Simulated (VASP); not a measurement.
# Al36N35O (a cell with a defect) in VASP: electric field gradients with PBE

Aim: the electric field gradients of Al36N35O (a cell with a defect) with PBE.

Program: VASP 6.6.1. These are calculated values, not measurements. Logs are shortened: lines on timing, memory, paths and dates and some standing lists are left out, and cuts for length are marked.

### Step 1. The cell of the first run

The cell holds a defect, 72 atoms: a = 9.389 Å, b = 9.389 Å, c = 10.035 Å, α = 90.00°, β = 90.00°, γ = 120.00°.

### Step 2. Electric field gradients, PBE, collinear spin

The input, INCAR:

```
ALGO = Normal
EDIFF = 1E-8
ENCUT = 520
GGA = PE
ISIF = 2
ISMEAR = -1
ISPIN = 2
LASPH = True
LCHARG = False
LEFG = True
LORBIT = 11
LREAL = Auto
LUSENCCL = False
LWAVE = False
MAGMOM = 0 0 0 0 0 0 0 0 0 0 0 0 0 0.03 0 0 0 0 0 0 0 0 0 0 0 0 0 0 0 0.03 0 0 0 0 0 0 0 0 0 0 0.01 0 0 0 0 0 0 0 0.03 0 0 0.04 0.01 0 0 0.01 0 0 0 0 0 0 0.01 0.03 0 0 0.04 0 0 0 0 0.08
NBANDS = 190
NELM = 150
NUPDOWN = 1.0
PREC = Accurate
SIGMA = 0.01
```

The input, KPOINTS:

```
Automatic mesh
0
Gamma
  2 2 2
  0.5 0.5 0.5
```

The input, POSCAR:

```
Al36N35O
1.0
    9.3892708692      0.0000000866      0.0000000000
   -4.6946355096      8.1313470524      0.0000000000
    0.0000000000      0.0000000000     10.0348065929
Al N O
36 35 1
Direct
    0.2232400154      0.1117476931      0.2518180604
    0.1114860579      0.2213529583      0.5003113482
    0.2200334508      0.1086691302      0.7516655406
    0.1105649090      0.2217010106      1.0006934294
    0.2207881683      0.4442171938      0.2489115234
    0.1111056719      0.5557536875      0.4993943915
    0.2223472540      0.4429777840      0.7489342098
    0.1115632583      0.5555942342      0.9991132932
    0.2220024156      0.7774271724      0.2501981656
    0.1107886846      0.8886474384      0.4999870390
    0.2220210319      0.7774251121      0.7495840975
    0.1108375708      0.8886191892      1.0019496724
    0.5553614842      0.1100413700      0.2483214351
    0.4562725912      0.2257911732      0.5058407367
    0.5557009172      0.1093330227      0.7514501790
    0.4434727404      0.2208267953      0.9981478855
    0.5535577760      0.4461979260      0.2370930668
    0.4398513817      0.5598150259      0.4988041974
    0.5575198008      0.4418733730      0.7489187783
    0.4435071483      0.5558672210      0.9971040531
    0.5551943385      0.7784790155      0.2488746605
    0.4436237404      0.8882342431      0.4995003314
    0.5564809298      0.7771101395      0.7490393138
    0.4438575964      0.8878593245      0.9991458783
    0.8886001510      0.1108480626      0.2514768706
    0.7749289802      0.2244001410      0.5008116246
    0.8887947798      0.1104982952      0.7499859334
    0.7780442900      0.2214501996      1.0001674801
    0.8894366760      0.4440564760      0.2483232375
    0.7733216741      0.5430974596      0.5056135759
    0.8899807085      0.4436373977      0.7512942450
    0.7787013045      0.5559896120      0.9980985575
    0.8877485089      0.7761984424      0.2518318751
    0.7781045965      0.8879372080      0.5002946814
    0.8907132140      0.7793276436      0.7515958146
    0.7778357054      0.8889002460      1.0006719669
    0.2284940834      0.1151174095      0.4425589447
    0.1111603206      0.2217624877      0.1914404431
    0.2204270679      0.1101409197      0.9422858830
    0.1110841667      0.2209555690      0.6907460857
    0.2214914233      0.4441023311      0.4397561659
    0.1114271975      0.5558107004      0.1891024918
    0.2215972428      0.4438389308      0.9391244052
    0.1120550560      0.5546053231      0.6900403111
    0.2218425458      0.7776040002      0.4406706950
    0.1108189659      0.8887090064      0.1927730905
    0.2215609455      0.7779323686      0.9402422538
    0.1112009707      0.8881634392      0.6902008296
    0.5542239236      0.1064686430      0.4371666726
    0.4447710553      0.2223293144      0.1897273900
    0.5556309617      0.1103819751      0.9414922110
    0.4411050811      0.2172702335      0.6964221877
    0.4424116972      0.5568023994      0.1871295771
    0.5551043421      0.4443833144      0.9408881432
    0.4461044144      0.5533382651      0.6878456155
    0.5553617974      0.7780968648      0.4397059838
    0.4436571683      0.8879615588      0.1890935617
    0.5557111981      0.7778953385      0.9392346766
    0.4448085142      0.8873301818      0.6901039444
    0.8884066097      0.1110119682      0.4418511498
    0.7779979284      0.2213629844      0.1901994879
    0.8887654860      0.1107316341      0.9408107032
    0.7779893671      0.2212517514      0.6918189829
    0.8927888799      0.4450927489      0.4371357781
    0.7772957275      0.5547448419      0.1895954416
    0.8890701412      0.4438148080      0.9413495523
    0.7821165288      0.5582788474      0.6962909786
    0.8845018296      0.7711155356      0.4425254790
    0.7776895540      0.8882282744      0.1913952126
    0.8893439564      0.7790563382      0.9422214796
    0.7784183454      0.8882403800      0.6907354352
    0.5457949383      0.4548212785      0.4238666293
```

Potentials or basis: VASP PAW PBE potentials, release 64 (Al, N, O).

Launch:

```sh
$ cat potpaw_PBE.64/Al/POTCAR potpaw_PBE.64/N/POTCAR potpaw_PBE.64/O/POTCAR > POTCAR
$ mpirun -np 1 vasp_std > vasp.out
```

OUTCAR:

```text
EDIFF = 1E-8
   ENCUT = 520
   GGA = PE
   ISIF = 2
   ISMEAR = -1
   ISPIN = 2
   LASPH = True
   LORBIT = 11
   LREAL = Auto
   NELM = 150
   NUPDOWN = 1.0
   PREC = Accurate

 ion  position               nearest neighbor table
   1  0.223  0.112  0.252-  38 1.90  50 1.91  46 1.91  37 1.91   2 3.08  10 3.08  12 3.09   4 3.10
                            16 3.11  17 3.12  13 3.13   9 3.13   5 3.13  25 3.14  33 3.15  14 3.18
   2  0.111  0.221  0.500-  37 1.91  60 1.91  41 1.91  40 1.91   1 3.08   7 3.08  25 3.09  27 3.09
                             3 3.10   5 3.11  10 3.12  34 3.13  18 3.13   6 3.14  26 3.17  14 3.22
   3  0.220  0.109  0.752-  52 1.88  48 1.90  40 1.90  39 1.91  16 3.07  12 3.08   4 3.09  35 3.09
                            10 3.10   2 3.10  27 3.12  11 3.12  14 3.13   7 3.13  15 3.15  19 3.15
   4  0.111  0.222  0.001-  39 1.89  62 1.90  43 1.91  38 1.91   5 3.08   3 3.09  27 3.10  25 3.10
                             7 3.10   1 3.10  28 3.12  36 3.12  12 3.13  16 3.13   8 3.13  20 3.13
   5  0.221  0.444  0.249-  42 1.89  38 1.90  53 1.91  41 1.92  18 3.08   4 3.08   8 3.08   6 3.09
                             2 3.11  20 3.11  29 3.11  17 3.12   9 3.12  25 3.12   1 3.13  21 3.14
   6  0.111  0.556  0.499-  64 1.88  45 1.90  41 1.90  44 1.91  18 3.07   9 3.08  11 3.09   5 3.09
                             7 3.10  29 3.10  31 3.10  30 3.11  22 3.12  10 3.13  26 3.13   2 3.14
   7  0.222  0.443  0.749-  40 1.90  44 1.90  43 1.91  55 1.92  18 3.07  20 3.07   2 3.08   6 3.10
                             8 3.10   4 3.10  31 3.12  27 3.13   3 3.13  23 3.14  11 3.14  19 3.15
   8  0.112  0.556  0.999-  66 1.90  43 1.90  47 1.90  42 1.91  31 3.07   5 3.08  29 3.08  11 3.09
                             9 3.10   7 3.10  20 3.12  24 3.12  32 3.13   4 3.13  12 3.13  28 3.13
   9  0.222  0.777  0.250-  46 1.90  42 1.90  57 1.90  45 1.91  12 3.08   6 3.08  22 3.08  10 3.09
[... 89 lines left out ...]
  71  0.778  0.888  0.691-  23 1.90  35 1.90  27 1.90  34 1.91
  72  0.546  0.455  0.424-  18 1.87  17 1.88  30 2.04  14 2.05

  LATTYP: Found a hexagonal cell.
 ALAT       =     9.3892708692
 C/A-ratio  =     1.0687524870

  Lattice vectors:

 A1 = (   9.3892708692,   0.0000000866,   0.0000000000)
 A2 = (  -4.6946355096,   8.1313470524,   0.0000000000)
 A3 = (   0.0000000000,   0.0000000000,  10.0348065929)

Analysis of symmetry for initial positions (statically):
=====================================================================
 Subroutine PRICEL returns:
 Original cell was already a primitive cell.

 Routine SETGRP: Setting up the symmetry group for a
 hexagonal supercell.

 Subroutine GETGRP returns: Found  1 space group operations
 (whereof  1 operations were pure point group operations)
 out of a pool of 24 trial point group operations.

The static configuration has the point symmetry C_1 .

Analysis of symmetry for dynamics (positions and initial velocities):
[... 4153 lines left out ...]
     -0.00268      1.80273      0.00696        -0.028114      0.000629     -0.020072
     -0.01240      3.61208      2.49778         0.032548     -0.015581     -0.018100
     -1.56586      4.51903      5.01133        -0.002716      0.012279     -0.010893
[... 64 lines left out ...]
      3.13882      7.22259      6.93140        -0.045101      0.021471      0.021462
      2.98940      3.69831      4.25342         0.037652     -0.037220      0.053964
 -----------------------------------------------------------------------------------
    total drift:                                0.004355      0.000646      0.017534

  FREE ENERGIE OF THE ION-ELECTRON SYSTEM (eV)
  ---------------------------------------------------
  free  energy   TOTEN  =      -532.4518821130 eV

  energy  without entropy=     -532.4518821130  energy(sigma->0) =     -532.45188211

 Electric field gradients (V/A^2)
---------------------------------------------------------------------
 ion       V_xx      V_yy      V_zz      V_xy      V_xz      V_yz
---------------------------------------------------------------------
   1      -1.239    -1.304     2.542     0.145    -0.759    -0.139
   2      -4.664     0.853     3.811    -0.183     0.092    -0.025
   3      -4.549    -1.833     6.382    -1.088    -0.086    -0.982
   4      -3.569    -0.955     4.524     0.673    -0.067    -0.493
   5      -1.546    -3.839     5.385     1.900    -0.825     0.459
   6      -1.602    -2.737     4.339    -1.504    -2.408    -0.945
[... 64 lines left out ...]
  71       0.185    -0.349     0.164     0.888     1.085     0.425
  72      -0.730    -2.330     3.060    -0.719   -10.022     6.054
---------------------------------------------------------------------

 Electric field gradients after diagonalization (V/A^2)
 (convention: |V_zz| > |V_xx| > |V_yy|)
----------------------------------------------------------------------
 ion       V_xx      V_yy      V_zz     asymmetry (V_yy - V_xx)/ V_zz
----------------------------------------------------------------------
   1      -1.469    -1.226     2.696       0.090
   2       3.812     0.858    -4.671       0.632
   3      -4.947    -1.552     6.498       0.522
   4      -3.733    -0.838     4.570       0.633
   5      -4.974    -0.514     5.488       0.813
   6      -4.344    -0.869     5.212       0.667
[... 64 lines left out ...]
  71      -1.148    -0.544     1.692       0.357
  72     -10.586    -2.532    13.118       0.614
----------------------------------------------------------------------

           NMR quadrupolar parameters

 Cq : quadrupolar parameter    Cq=e*Q*V_zz/h
 eta: asymmetry parameters     (V_yy - V_xx)/ V_zz
 Q  : nuclear electric quadrupole moment in mb (millibarn)
----------------------------------------------------------------------
 ion       Cq(MHz)       eta       Q (mb)
----------------------------------------------------------------------
   1       0.007       0.090       1.000
   2      -0.011       0.632       1.000
   3       0.016       0.522       1.000
   4       0.011       0.633       1.000
   5       0.013       0.813       1.000
   6       0.013       0.667       1.000
[... 64 lines left out ...]
  71       0.004       0.357       1.000
  72       0.032       0.614       1.000
----------------------------------------------------------------------

 total charge

# of ion       s       p       d       tot
------------------------------------------
    1        0.365   0.428   0.000   0.794
    2        0.365   0.428   0.000   0.794
    3        0.369   0.437   0.000   0.805
    4        0.366   0.431   0.000   0.797
    5        0.366   0.432   0.000   0.798
    6        0.368   0.436   0.000   0.804
[... 64 lines left out ...]
   71        1.222   2.629   0.000   3.851
   72        1.571   3.549   0.000   5.121
--------------------------------------------------
tot         57.547 110.889   0.000 168.437

 magnetization (x)

# of ion       s       p       d       tot
------------------------------------------
    1        0.000  -0.000   0.000   0.000
    2       -0.000   0.000   0.000   0.000
    3        0.003   0.003   0.000   0.006
    4        0.000   0.000   0.000   0.001
    5       -0.000  -0.000   0.000  -0.000
    6        0.002   0.002   0.000   0.005
[... 64 lines left out ...]
   71        0.000   0.000   0.000   0.001
   72        0.028   0.042   0.000   0.070
--------------------------------------------------
tot          0.145   0.243   0.000   0.388
```

Wall time 19 min (1 × NVIDIA H100 80GB with 1 thread of AMD EPYC 7R13 (Zen 3), shared host); peak memory 3.1 GiB.

What came out:

- Free energy: -532.4519 eV
- Pressure: 0.4 GPa
- Largest force: 0.119 eV/Å
- Net moment: 1.00 μB per cell
- Site moments: Al +0.00, +0.01, -0.00, +0.05, +0.04 (each value once); N +0.00, +0.01, +0.03, -0.00 (each value once); O +0.07 μB
- Largest electric field gradient by atom: Al +2.7, -4.7, +6.5, +4.6, +5.5, +5.2, -4.4, +3.9, +4.0, +4.3, +4.5, +2.9, +25.9, +8.1, +31.9, +24.4, -7.3, +5.6, -4.5, +3.8, +2.5, -6.2, +5.7, +25.0, +8.0, +2.6 (each value once); N +8.4, -1.4, -1.7, +1.7, -2.3, -1.5, +2.4, -0.6, -1.9, -2.2, +1.3, -2.9, -2.6, +1.6, -1.6, -3.9, -4.3, +4.8, -2.5, +2.3, +2.6, -0.9, +1.5, +8.3 (each value once); O +13.1 V/Å²
- Valence electrons inside the program's atomic spheres: Al 0.79, 0.81, 0.80, 0.76, 0.78 (each value once); N 3.82, 3.85, 3.86, 3.84 (each value once); O 5.12

Forces in eV/Å, atoms in the order of the input:
```
Al   0.029 -0.010 -0.016
Al  -0.017  0.016 -0.017
Al  -0.002 -0.020 -0.011
Al  -0.028  0.001 -0.020
Al   0.033 -0.016 -0.018
Al  -0.003  0.012 -0.011
Al   0.017 -0.030 -0.019
Al  -0.027  0.022 -0.017
Al   0.027 -0.005 -0.028
Al  -0.025  0.019 -0.023
Al   0.020 -0.019 -0.014
Al  -0.032  0.020 -0.014
Al   0.026 -0.020 -0.034
Al  -0.079 -0.065 -0.049
Al   0.033 -0.024 -0.007
Al  -0.022  0.001 -0.012
Al   0.036 -0.036 -0.036
Al  -0.034  0.014 -0.007
Al  -0.001  0.002  0.044
Al  -0.037  0.029 -0.015
Al   0.021 -0.002 -0.020
Al  -0.009  0.004 -0.025
Al   0.036 -0.009 -0.019
Al  -0.028  0.016 -0.012
Al   0.019 -0.020 -0.018
Al   0.017 -0.011 -0.029
Al   0.037 -0.015 -0.015
Al  -0.022  0.009 -0.021
Al   0.017 -0.021 -0.038
Al   0.033  0.109 -0.037
Al   0.044 -0.015 -0.006
Al  -0.018  0.022 -0.020
Al   0.025 -0.007 -0.023
Al  -0.027  0.012 -0.018
Al   0.018  0.009 -0.007
Al  -0.019  0.026 -0.012
N    0.047 -0.020  0.036
N   -0.035  0.028  0.021
N    0.042 -0.023  0.004
N   -0.035  0.029  0.023
N    0.028 -0.011  0.014
N   -0.034  0.023  0.026
N    0.041 -0.026  0.022
N   -0.044  0.025  0.014
N    0.048 -0.033  0.008
N   -0.029  0.013  0.028
N    0.036 -0.025  0.009
N   -0.036  0.028  0.045
N    0.025  0.030  0.053
N   -0.029  0.032  0.012
N    0.039 -0.023  0.010
N    0.004  0.079 -0.050
N   -0.038  0.032  0.019
N    0.044 -0.026  0.001
N   -0.022  0.016  0.012
N    0.032 -0.025  0.021
N   -0.044  0.019  0.031
N    0.035 -0.031  0.011
N   -0.044  0.025  0.018
N    0.037 -0.018  0.020
N   -0.042  0.034  0.027
N    0.030 -0.021  0.016
N   -0.051  0.035  0.014
N   -0.014 -0.029  0.056
N   -0.041  0.012  0.019
N    0.040 -0.023  0.019
N   -0.080 -0.050 -0.059
N    0.034 -0.043  0.037
N   -0.040  0.016  0.028
N    0.046 -0.031  0.003
N   -0.045  0.021  0.021
O    0.038 -0.037  0.054
```

Stress tensor (GPa, compression positive):
```
 0.32 -0.36  0.21
-0.36 -0.09 -0.13
 0.21 -0.13  1.02
```

Electric field gradients, principal values (V/Å²):
| atom | least | middle | greatest (by size) |
| --- | --- | --- | --- |
| 1 Al | -1.226 | -1.469 | 2.696 |
| 2 Al | 0.858 | 3.812 | -4.671 |
| 3 Al | -1.552 | -4.947 | 6.498 |
| 4 Al | -0.838 | -3.733 | 4.570 |
| 5 Al | -0.514 | -4.974 | 5.488 |
| 6 Al | -0.869 | -4.344 | 5.212 |
| 7 Al | 0.771 | 3.672 | -4.443 |
| 8 Al | -1.736 | -2.155 | 3.891 |
| 9 Al | -0.937 | -3.095 | 4.031 |
| 10 Al | -0.942 | -2.908 | 3.851 |
| 11 Al | -0.613 | -3.703 | 4.315 |
| 12 Al | -2.086 | -2.448 | 4.534 |
| 13 Al | -0.393 | -2.553 | 2.946 |
| 14 Al | -9.566 | -16.321 | 25.886 |
| 15 Al | -0.451 | -3.447 | 3.898 |
| 16 Al | -2.816 | -5.295 | 8.111 |
| 17 Al | -13.370 | -18.507 | 31.877 |
| 18 Al | -6.170 | -18.255 | 24.424 |
| 19 Al | 0.902 | 6.354 | -7.256 |
| 20 Al | -2.134 | -3.513 | 5.647 |
| 21 Al | -0.557 | -4.900 | 5.457 |
| 22 Al | -0.899 | -4.272 | 5.171 |
| 23 Al | 0.850 | 3.635 | -4.485 |
| 24 Al | -1.691 | -2.130 | 3.821 |
| 25 Al | -0.464 | -2.086 | 2.550 |
| 26 Al | 0.673 | 5.513 | -6.186 |
| 27 Al | -1.566 | -4.124 | 5.691 |
| 28 Al | -1.293 | -2.670 | 3.962 |
| 29 Al | -0.265 | -2.587 | 2.852 |
| 30 Al | -9.168 | -15.877 | 25.044 |
| 31 Al | -0.459 | -3.516 | 3.975 |
| 32 Al | -2.728 | -5.279 | 8.007 |
| 33 Al | -1.133 | -1.421 | 2.554 |
| 34 Al | 0.832 | 3.844 | -4.676 |
| 35 Al | -1.606 | -4.932 | 6.539 |
| 36 Al | -0.836 | -3.738 | 4.573 |
| 37 N | -3.408 | -5.039 | 8.447 |
| 38 N | 0.044 | 1.319 | -1.363 |
| 39 N | 0.560 | 1.100 | -1.661 |
| 40 N | -0.534 | -1.204 | 1.738 |
| 41 N | 0.771 | 1.499 | -2.270 |
| 42 N | 0.287 | 1.227 | -1.514 |
| 43 N | -0.156 | -2.210 | 2.365 |
| 44 N | 0.204 | 0.427 | -0.631 |
| 45 N | 0.590 | 1.327 | -1.917 |
| 46 N | 0.609 | 1.554 | -2.164 |
| 47 N | -0.248 | -1.030 | 1.278 |
| 48 N | 0.793 | 2.078 | -2.872 |
| 49 N | 0.664 | 1.936 | -2.600 |
| 50 N | -0.183 | -1.386 | 1.569 |
| 51 N | 0.658 | 0.917 | -1.575 |
| 52 N | 0.123 | 3.812 | -3.935 |
| 53 N | 1.390 | 2.885 | -4.275 |
| 54 N | -0.632 | -0.677 | 1.309 |
| 55 N | -2.017 | -2.752 | 4.768 |
| 56 N | 0.891 | 1.589 | -2.480 |
| 57 N | 0.327 | 1.217 | -1.544 |
| 58 N | -0.187 | -2.118 | 2.305 |
| 59 N | 0.136 | 0.435 | -0.572 |
| 60 N | -1.039 | -1.558 | 2.597 |
| 61 N | 0.589 | 0.779 | -1.367 |
| 62 N | 0.424 | 0.524 | -0.947 |
| 63 N | 0.241 | 1.461 | -1.703 |
| 64 N | 0.654 | 1.963 | -2.618 |
| 65 N | -0.201 | -1.334 | 1.536 |
| 66 N | 0.653 | 0.841 | -1.495 |
| 67 N | 0.101 | 3.842 | -3.943 |
| 68 N | -3.440 | -4.897 | 8.337 |
| 69 N | 0.160 | 1.229 | -1.389 |
| 70 N | 0.510 | 1.096 | -1.605 |
| 71 N | -0.544 | -1.148 | 1.692 |
| 72 O | -2.532 | -10.586 | 13.118 |

Caveat: the k points lie up to 0.39 Å⁻¹ apart; without QUAD_EFG the Cq values of the log hold for a quadrupole moment of 1 mb, not for the nuclei; the total moment is fixed, so each spin has its own Fermi level and the state may be an excited one.
